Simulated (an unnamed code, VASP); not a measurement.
One calculation of BeH2, two programs

```
Be H
1.0
     4.37336    0.00000    0.00000
    -2.18668    3.78744    0.00000
     0.00000    0.00000    4.71781
Be H
3 6
Direct
  0.00000 0.50000 0.33333
  0.50000 0.50000 0.66667
  0.50000 0.00000 0.00000
  0.80798 0.61597 0.50000
  0.19202 0.38403 0.50000
  0.80798 0.19202 0.16667
  0.19202 0.80798 0.16667
  0.38403 0.19202 0.83333
  0.61597 0.80798 0.83333
```

Alike in both runs: task relaxation of cell and atoms; functional PBE; k mesh 6 × 6 × 6; occupations gaussian, width 0.02 eV; no spin polarisation.

|  | VASP | unnamed code |
| --- | --- | --- |
| version | VASP 6.6.1 | unnamed code |
| potentials or method | VASP PAW PBE potentials, release 64 (Be, H), cutoff 600 eV | scalar-relativistic, plane waves, PAW |
| valence electrons in the cell | 12 | 12 |

The unnamed code gave:

```
gap on the k mesh at the Fermi level, each at its own relaxed structure (eV) : 6.00
relaxed volume (Å³/atom)                                                     : 8.70
relaxed length of the cell vector where the two differ most (Å)              : 4.377
```

Task: Estimate VASP's values.

Result: gap on the k mesh at the Fermi level, each at its own relaxed structure (eV): 6.00; relaxed volume (Å³/atom): 8.68; relaxed length of the cell vector where the two differ most (Å): 4.373.

Noted on VASP's run: the relaxation stopped at its first step, so nothing moved.

Time and hardware:

|  | VASP | unnamed code |
| --- | --- | --- |
| wall time | not given | 7 s |
| run on | 1 core | 1 thread |
| processor | Intel Xeon Platinum 8375C (Ice Lake) | Intel Xeon Platinum 8488C (Sapphire Rapids) |
| launch command | `mpirun -np 1 vasp_std > vasp.out` | `dft run input.yaml --threads 1 --pin off --max-ram 2560MiB --backend cpu --events-out ev --progress --plain --runs-dir out` |

Each run was timed once on a host shared with other jobs, which can slow it. The unnamed code's time covers its whole relaxation, of 3 steps. The unnamed code was a development build. These times show the scale of the cost.
